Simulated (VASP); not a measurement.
Set up this calculation in VASP 6.6.1, as the native input.

```yaml
Task: single point
Functional: PBEsol
Potentials_or_basis: VASP PAW PBE potentials, release 64 (Al, Ga_d, N)
Cutoff: 600 eV
k_mesh: 6 × 6 × 2
Occupations: gaussian, width 0.02 eV
Spin: no spin polarisation
Dipole_correction: no
Further_INCAR_settings: ALGO = Normal; EDIFF = 1e-06; NBANDS = 36
```

The structure of AlGaN2 lies in POSCAR:

```
AlGaN2
1.0
    3.1473313907      0.0000000000      0.0000000000
   -1.5736656954      2.7256689385      0.0000000000
    0.0000000000      0.0000000000     10.1841244385
Al Ga N
2 2 4
Direct
    0.3333333333      0.6666666667      0.0022851868
    0.6666666667      0.3333333333      0.2460252976
    0.3333333333      0.6666666667      0.4969300077
    0.6666666667      0.3333333333      0.7529150258
    0.3333333333      0.6666666667      0.1886591353
    0.3333333333      0.6666666667      0.6890925765
    0.6666666667      0.3333333333      0.4324347607
    0.6666666667      0.3333333333      0.9456580094
```

One way to write it, as run:

INCAR

```
  PREC = Accurate
  ENCUT = 600
  EDIFF = 1E-6
  ISMEAR = 0
  SIGMA = 0.02
  LREAL = False
  LASPH = True
  NELM = 120
  ALGO = Normal
  ISIF = 2
  LWAVE = False
  LCHARG = False
  GGA = PS
  NBANDS = 36
  GGA_COMPAT = False
```

KPOINTS

```
Automatic mesh
0
Gamma
  6 6 2
```

Potentials or basis: VASP PAW PBE potentials, release 64 (Al, Ga_d, N).

Command:

```bash
$ cat potpaw_PBE.64/Al/POTCAR potpaw_PBE.64/Ga_d/POTCAR potpaw_PBE.64/N/POTCAR > POTCAR
$ mpirun -np 1 vasp_std > vasp.out
```

Results of the run:

The pressure is -0.3 GPa. The largest force is 0.017 eV/Å. The band gap on the k mesh is 2.72 eV.

Caveat: the PAW data sets were made with another functional, which shifts forces and pressure a little.

Wall time 55 s on 1 thread of Intel(R) Xeon(R) Processor (Emerald Rapids) (shared host), peak memory 0.26 GiB.
